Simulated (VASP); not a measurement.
# Si3W4N4O12 in VASP: a series of runs

Si3W4N4O12 is run at these levels: PBE; tasks: single point.

Everything below comes from runs of VASP 6.6.1. Logs are shortened: lines on timing, memory, paths and dates and some standing lists are left out, and cuts for length are marked.

### Step 1. The cell of the first run

The cell holds a disordered packing, 23 atoms: a = 6.676 Å, b = 6.658 Å, c = 6.611 Å, α = 93.36°, β = 85.42°, γ = 86.70°.

### Step 2. Single point, PBE

Input file INCAR:

```
PREC = Accurate
ENCUT = 520
EDIFF = 1E-6
ISMEAR = -1
SIGMA = 0.3275
LREAL = False
LASPH = True
NELM = 120
ALGO = Normal
ISIF = 2
LWAVE = False
LCHARG = False
GGA = PE
NBANDS = 97
ISYM = 0
GGA_COMPAT = False
```

Input file KPOINTS:

```
regular mesh
0
Gamma
  1 1 1
```

Input file POSCAR:

```
Si3W4N4O12
1.0
    6.6677700000      0.1963220000      0.2687630000
    0.1963220000      6.6521510000     -0.1985320000
    0.2687630000     -0.1985320000      6.6024120000
Si N W O
3 4 4 12
Direct
    0.7928058917      0.5971337847      0.7769192947
    0.4835616697      0.3086489566      0.7200262888
    0.6017906585      0.2606777618      0.3285293033
    0.0914537550     -0.0108574538      0.8007573690
    0.6471927521      0.8295197592      0.9781540066
    0.2635678243      0.5898901801      0.8134190653
    0.5133984115      0.5273723394      0.3631849676
    0.3094761399      0.7973519811      0.6961283464
    0.0970379105      0.5306081975      0.3268064015
    0.6206519845      0.7695348635      0.2956236306
    0.1326038728      0.2350177314      0.8365426946
    0.2669643481      0.3100414841      0.5435836202
    0.4391602845      0.9211712712      0.0306107736
    0.6273288328      0.4551599302      0.7431146424
   -0.0542432863      0.4360781590      0.9405164442
    0.6222729016      0.7603951626      0.6208485385
   -0.1010687466      1.4502348940      0.5423482469
    0.2190311342      0.2764909754      0.2083006698
    0.5767468553      0.1037307234      0.5355536208
    0.0713969822      0.7716169918      0.5231224282
    0.8900378753      0.6946894557      0.2232797404
    0.7709031717      0.1084984375      0.2120728247
    0.2174937394      0.7051401164      0.1771570159
```

Potentials or basis: VASP PAW PBE potentials, release 64 (Si, N, W_sv, O).

Launch:

```console
cat potpaw_PBE.64/Si/POTCAR potpaw_PBE.64/N/POTCAR potpaw_PBE.64/W_sv/POTCAR potpaw_PBE.64/O/POTCAR > POTCAR
mpirun -np 1 vasp_gam > vasp.out
```

OUTCAR:

```text
PREC = Accurate
   ENCUT = 520
   EDIFF = 1E-6
   ISMEAR = -1
   LREAL = False
   LASPH = True
   NELM = 120
   ISIF = 2
   GGA = PE
   ISYM = 0

 ion  position               nearest neighbor table
   1  0.793  0.597  0.777-  14 1.52  17 1.85  15 1.88  16 1.93   5 2.12   2 2.93  11 3.28
   2  0.484  0.309  0.720-  14 1.42  19 1.82  12 1.93   6 2.33  11 2.49   3 2.64   1 2.93
   3  0.602  0.261  0.329-  22 1.59  19 1.77   7 1.83  12 2.55   2 2.64  10 3.26
   4  0.091  0.989  0.801-  11 1.68   8 1.94
   5  0.647  0.830  0.978-  13 1.49   1 2.12  10 2.15
   6  0.264  0.590  0.813-   8 1.66   2 2.33  11 2.57
   7  0.513  0.527  0.363-   3 1.83  10 1.86
   8  0.309  0.797  0.696-   6 1.66   4 1.94  20 2.04  16 2.10  13 2.55  11 3.14  10 3.22   9 3.39

   9  0.097  0.531  0.327-  23 1.76  21 1.91  18 1.93  17 1.98  20 1.99  12 2.41   8 3.39
  10  0.621  0.770  0.296-  21 1.86   7 1.86   5 2.15  16 2.16  13 2.44  22 2.59  19 2.64   8 3.22
                             3 3.26
  11  0.133  0.235  0.837-   4 1.68  15 1.84  12 2.17   2 2.49  18 2.57   6 2.57   8 3.14   1 3.28

  12  0.267  0.310  0.544-   2 1.93  11 2.17   9 2.41   3 2.55
  13  0.439  0.921  0.031-   5 1.49  10 2.44   8 2.55
  14  0.627  0.455  0.743-   2 1.42   1 1.52
  15  0.946  0.436  0.941-  11 1.84   1 1.88
  16  0.622  0.760  0.621-   1 1.93   8 2.10  10 2.16
  17  0.899  0.450  0.542-   1 1.85   9 1.98
  18  0.219  0.276  0.208-   9 1.93  11 2.57
  19  0.577  0.104  0.536-   3 1.77   2 1.82  10 2.64
  20  0.071  0.772  0.523-   9 1.99   8 2.04
  21  0.890  0.695  0.223-  10 1.86   9 1.91
  22  0.771  0.108  0.212-   3 1.59  10 2.59
  23  0.217  0.705  0.177-   9 1.76

IMPORTANT INFORMATION: All symmetrisations will be switched off!
NOSYMM: (Re-)initialisation of all symmetry stuff for point group C_1.

----------------------------------------------------------------------------------------

                                     Primitive cell

  volume of cell :     291.8313

  direct lattice vectors                    reciprocal lattice vectors
     6.667770000  0.196322000  0.268763000     0.150363660 -0.004624441 -0.006259877
     0.196322000  6.652151000 -0.198532000    -0.004624441  0.150604568  0.004716868
     0.268763000 -0.198532000  6.602412000    -0.006259877  0.004716868  0.151856454

  length of vectors
     6.676071648  6.658007976  6.610861723     0.150564942  0.150749362  0.152058599

  position of ions in fractional coordinates (direct lattice)
     0.792805892  0.597133785  0.776919295
     0.483561670  0.308648957  0.720026289
     0.601790659  0.260677762  0.328529303
     0.091453755  0.989142546  0.800757369
     0.647192752  0.829519759  0.978154007
     0.263567824  0.589890180  0.813419065
[... 15 lines left out ...]
     0.770903172  0.108498438  0.212072825
     0.217493739  0.705140116  0.177157016

  ion indices of the primitive-cell ions
   primitive index   ion index
                 1           1
                 2           2
                 3           3
                 4           4
                 5           5
                 6           6
[... 15 lines left out ...]
                22          22
                23          23

----------------------------------------------------------------------------------------

 KPOINTS: regular mesh

Automatic generation of k-mesh.
 Grid dimensions read from file:
 generate k-points for:    1    1    1

 Generating k-lattice:

  Cartesian coordinates                     Fractional coordinates (reciprocal lattice)
     0.150363660 -0.004624441 -0.006259877     1.000000000  0.000000000 -0.000000000
    -0.004624441  0.150604568  0.004716868     0.000000000  1.000000000  0.000000000
    -0.006259877  0.004716868  0.151856454    -0.000000000  0.000000000  1.000000000

  Length of vectors
     0.150564942  0.150749362  0.152058599

  Shift w.r.t. Gamma in fractional coordinates (k-lattice)
     0.000000000  0.000000000  0.000000000

 Subroutine IBZKPT returns following result:
 ===========================================

 Found      1 irreducible k-points:

 Following reciprocal coordinates:
            Coordinates               Weight
  0.000000  0.000000  0.000000      1.000000
   k-points           NKPTS =      1   k-points in BZ     NKDIM =      1   number of bands    NBANDS=     97
   number of dos      NEDOS =    301   number of ions     NIONS =     23
   total plane-waves  NPLWV = 125000
   dimension x,y,z NGX =    50 NGY =   50 NGZ =   50
   dimension x,y,z NGXF=   100 NGYF=  100 NGZF=  100
   ions per type =               3   4   4  12
   NGX,Y,Z   is equivalent  to a cutoff of  12.45, 12.48, 12.57 a.u.
   NGXF,Y,Z  is equivalent  to a cutoff of  24.90, 24.97, 25.15 a.u.
 SYSTEM =  unknown system
   PREC   = accura    normal or accurate (medium, high low for compatibility)
   ISTART =      0    job   : 0-new  1-cont  2-samecut
   ICHARG =      2    charge: 1-file 2-atom 10-const
   ISPIN  =      1    spin polarized calculation?
   LNONCOLLINEAR =      F non collinear calculations
   LSORBIT =      F    spin-orbit coupling
   LASPH  =      T    aspherical Exc in radial PAW
   ENCUT  =  520.0 eV  38.22 Ry    6.18 a.u.  12.41 12.38 12.29*2*pi/ulx,y,z
   NELM   =    120;   NELMIN=  2; NELMDL= -5     # of ELM steps
   EDIFF  = 0.1E-05   stopping-criterion for ELM
   LREAL  =      F    real-space projection
   EDIFFG = 0.1E-04   stopping-criterion for IOM
   NSW    =      0    number of steps for IOM
   IBRION =     -1    ionic relax: 0-MD 1-quasi-New 2-CG
   NFREE  =      0    steps in history (QN), initial steepest desc. (CG)
   ISIF   =      2    stress and relaxation
   ISYM   =      0    0-nonsym 1-usesym 2-fastsym
   POTIM  = 0.5000    time-step for ionic-motion
   TEBEG  =    0.0;   TEEND  =   0.0 temperature during run
   PSTRESS=    0.0 pullay stress
   NELECT =     160.0000    total number of electrons
   NUPDOWN=      -1.0000    fix difference up-down
   EMIN   =  10.00;   EMAX   =-10.00  energy-range for DOS
   EFERMI =   0.00;   METHOD = LEGACY
   ISMEAR =    -1;   SIGMA  =   0.33  broadening in eV -4-tet -1-fermi 0-gaus
   EFERMI_NEDOS =   21; number of points for ismear=-14 and -15
   IALGO  =     38    algorithm
   IMIX   =      4    mixing-type and parameters
     AMIX     =   0.40;   BMIX     =  1.00
     AMIX_MAG =   1.60;   BMIX_MAG =  1.00
  volume/ion in A,a.u.               =      12.69        85.62
  Fermi-wavevector in a.u.,A,eV,Ry     =   1.339895  2.532035 24.426803  1.795319
  Thomas-Fermi vector in A             =   2.468251
   LORBIT       =      0    0 simple, 1 ext, 2 COOP (PROOUT), +10 PAW based schemes
   GGA     = PE    functional components
   LHFCALC =     F    Hartree Fock is set to
   AEXX    =    0.0000 exact exchange contribution
   IVDW    =     0    specifies the selected vdW correction
   LEPSILON=     F    determine dielectric tensor
   LRPA    =     F    only Hartree local field effects (RPA)
 non-spin polarized calculation
  energy-cutoff  :      520.00
  volume of cell :      291.83
 maximum number of plane-waves:      3923
 NGX is ok and might be reduce to    50

 number of electron     159.9999985 magnetization

 Free energy of the ion-electron system (eV)
  ---------------------------------------------------
  ext. energy  EPLUGINS =         0.00000000
  ---------------------------------------------------
  free energy    TOTEN  =      -175.09443524 eV

  energy without entropy =     -173.07769571  energy(sigma->0) =     -174.08606547

 E-fermi :   4.3002     XC(G=0): -10.2997

 val. band max:        3.9811357100   @ k =   0.0000   0.0000   0.0000
 cond. band min:       4.5788295399   @ k =   0.0000   0.0000   0.0000
 fundamental gap:      0.5976938299
 Fermi energy:         4.3001945777

 k-point     1 :       0.0000    0.0000    0.0000
  band No.  band energies     occupation
      1     -71.6475      2.00000
      2     -71.2552      2.00000
      3     -70.9129      2.00000
      4     -70.6176      2.00000
      5     -35.9797      2.00000
      6     -35.8163      2.00000
[... 84 lines left out ...]
     91       7.0549      0.00044
     92       7.1703      0.00031
 [bands above 92 left out]

------------------------ aborting loop because EDIFF is reached ----------------------------------------

  FORCE on cell =-STRESS in cart. coord.  units (eV):
  Direction    XX          YY          ZZ          XY          YZ          ZX
  --------------------------------------------------------------------------------------
  -------------------------------------------------------------------------------------
  Total       14.7198498     15.4727757     -5.2168170     18.9414413      7.9739942     -1.6639923
  in kB       80.8131524     84.9467759    -28.6407425    103.9900276     43.7778658     -9.1354508
  external PRESSURE =      45.7063953 kB  Pullay stress =       0.0000000 kB

 VOLUME and BASIS-vectors are now :
 -----------------------------------------------------------------------------
  energy-cutoff  :      520.00
  volume of cell :      291.83
      direct lattice vectors                 reciprocal lattice vectors
     6.667770000  0.196322000  0.268763000     0.150363660 -0.004624441 -0.006259877
     0.196322000  6.652151000 -0.198532000    -0.004624441  0.150604568  0.004716868
     0.268763000 -0.198532000  6.602412000    -0.006259877  0.004716868  0.151856454

 POSITION                                       TOTAL-FORCE (eV/Angst)
 -----------------------------------------------------------------------------------
      5.61228      3.97363      5.22407         3.044002      2.488735     -1.664968
      3.47839      2.00517      4.82260        -8.967103     -8.923043     -2.362391
      4.15207      1.78699      2.27907        -0.003675     -0.446988      1.147628
      1.01920      6.43890      5.11513        -1.069732     -2.663962      1.766429
      4.74108      5.45095      6.46743        -0.899013     -0.335914      4.235819
      2.09184      3.81429      5.32425         0.242771     -2.890301      1.503803
[... 15 lines left out ...]
      5.21850      0.83099      1.58584        -0.954737      1.102287     -0.914834
      1.63625      4.69823      1.08812         1.234813     -0.368472     -0.050551
 -----------------------------------------------------------------------------------
    total drift:                               -0.000098      0.000453      0.000506

  FREE ENERGIE OF THE ION-ELECTRON SYSTEM (eV)
  ---------------------------------------------------
  free  energy   TOTEN  =      -175.0944352364 eV

  energy  without entropy=     -173.0776957066  energy(sigma->0) =     -174.08606547
```

It took 62 s on 1 thread of Intel Xeon 8481C, shared host; peak memory 0.34 GiB.

What came out:

- Free energy: -175.0944 eV
- Pressure: 4.6 GPa
- Largest force: 12.869 eV/Å

Forces on the atoms (eV/Å):
```
Si   3.044  2.489 -1.665
Si  -8.967 -8.923 -2.362
Si  -0.004 -0.447  1.148
N   -1.070 -2.664  1.766
N   -0.899 -0.336  4.236
N    0.243 -2.890  1.504
N    1.325 -1.713 -1.902
W   -0.209  1.681 -2.435
W    2.170 -1.748 -0.257
W    0.530 -0.100 -2.575
W    3.643  6.285 -0.853
O   -0.202 -0.204  3.591
O    3.514 -1.411 -1.660
O    1.678  1.045  3.244
O   -3.634  1.992 -0.603
O   -0.007  1.319 -0.582
O    1.186  1.170  0.200
O   -0.624  0.803 -2.019
O   -0.270  3.467  0.182
O    2.871 -0.612  1.501
O   -4.597  0.064  0.506
O   -0.955  1.102 -0.915
O    1.235 -0.368 -0.051
```

Caveat: the k points lie up to 0.96 Å⁻¹ apart, too coarse for converged energies, forces and pressures; the atoms stand as in a frame of molecular dynamics; so wide a smearing shifts energies and pressures; spin-orbit coupling is left out, which moves the levels of the heavy elements.

### Step 3. Single point, PBE

Input file INCAR:

```
PREC     = Accurate       # precision mode
ENCUT    = 520            # plane-wave cutoff, eV
EDIFF    = 1E-6           # SCF threshold, eV
ISMEAR   = -1             # smearing method
SIGMA    = 0.05           # smearing width, eV
LREAL    = False          # projectors in reciprocal space
LASPH    = True           # aspherical terms in the spheres
NELM     = 120            # most SCF steps
ALGO     = Normal         # electronic algorithm
ISIF     = 2              # what is computed and relaxed
LWAVE    = False          # write WAVECAR
LCHARG   = False          # write CHGCAR
GGA      = PE             # functional
ISYM     = 0            
NBANDS   = 97             # bands
GGA_COMPAT= False
```

Input file KPOINTS:

```
Automatic mesh
0
Gamma
  1 1 1
```

Input file POSCAR:

```
Si3W4N4O12
1.0
    6.6677700000      0.1963220000      0.2687630000
    0.1963220000      6.6521510000     -0.1985320000
    0.2687630000     -0.1985320000      6.6024120000
Si N W O
3 4 4 12
Direct
    0.7205568179      0.4102855221      0.6534634302
    0.4654880836      0.1244208643      0.4281875395
    0.6204939452      0.1842469790      0.0154349815
    0.1898545086      0.9302746243      0.8291856695
    0.6700756018      0.8164445138      1.0212044982
    0.2425270653      0.4987180250      0.8192533555
    0.6890482030      0.4104276469      0.9390879211
    0.3081265399      0.7264668266      0.6722193191
    0.1544255870      0.4780132963      0.2743576214
    0.6937540409      0.6029554898      0.1608413019
    0.1520915517      0.2391041317      0.8638693314
    0.2472129393      0.2388393309      0.3996516059
    0.7305811267      0.9655586770      0.9057596103
    0.5649832813      0.2277664071      0.6210745889
    0.9351432923      0.2659434027      0.7005766012
    0.5920659434      0.6326216918      0.6493189505
    0.8160608488      0.4414127371      0.3917649477
    0.3815874079      0.1945805581     -0.0064611401
    0.4245916539      0.8933988749      0.4527879718
    0.0999386479      0.6660168680      0.5005537143
   -0.0179642127      0.6389021699      0.1408031855
    0.6361789711      0.1634539649      0.2540466232
    0.4008020338      0.5652989283      0.2311873554
```

Potentials or basis: VASP PAW PBE potentials, release 64 (Si, N, W_sv, O).

Launch:

```console
cat potpaw_PBE.64/Si/POTCAR potpaw_PBE.64/N/POTCAR potpaw_PBE.64/W_sv/POTCAR potpaw_PBE.64/O/POTCAR > POTCAR
mpirun -np 1 vasp_gam > vasp.out
```

Run time: 54 s. Hardware: 1 thread of Intel Xeon 8481C, shared host; peak memory 0.34 GiB.

Results (log left out):

- Free energy: -194.3573 eV
- Pressure: 6.5 GPa
- Largest force: 1.710 eV/Å

Forces in eV/Å, atoms in the order of the input:
```
Si   0.517 -0.146 -1.415
Si  -0.135 -0.437  1.127
Si  -0.087 -0.570 -0.186
N   -0.433  0.914  0.940
N    0.213  0.595 -1.515
N   -1.150 -0.070  0.282
N    0.600  0.996  0.278
W    0.172 -0.786 -0.448
W   -1.423  0.320  0.326
W   -0.475 -0.096  1.640
W   -0.148  0.404 -1.390
O   -1.029  0.814 -0.300
O   -0.200 -0.427  0.327
O   -0.210 -0.127  0.488
O    0.214  0.343 -0.065
O    0.053  0.272  0.422
O    0.838  0.119  0.333
O    0.919 -0.546  0.945
O    0.358 -0.084 -0.196
O    0.056 -0.629  0.219
O    0.461  0.102 -0.799
O    0.262 -0.494 -0.866
O    0.628 -0.466 -0.147
```

Stress tensor (GPa, compression positive):
```
8.18 1.86 0.06
1.86 2.81 2.40
0.06 2.40 8.59
```

Levels at points of the mesh, in eV from the Fermi level:
```tsv
k point	band 78	band 79	band 80	band 81	band 82	band 83
(0.00, 0.00, 0.00)	-1.56	-1.27	-0.72	0.72	1.01	1.29
```

Caveat: the k points lie up to 0.96 Å⁻¹ apart, too coarse for converged energies, forces and pressures; the atoms stand as in a frame of molecular dynamics; spin-orbit coupling is left out, which moves the levels of the heavy elements.
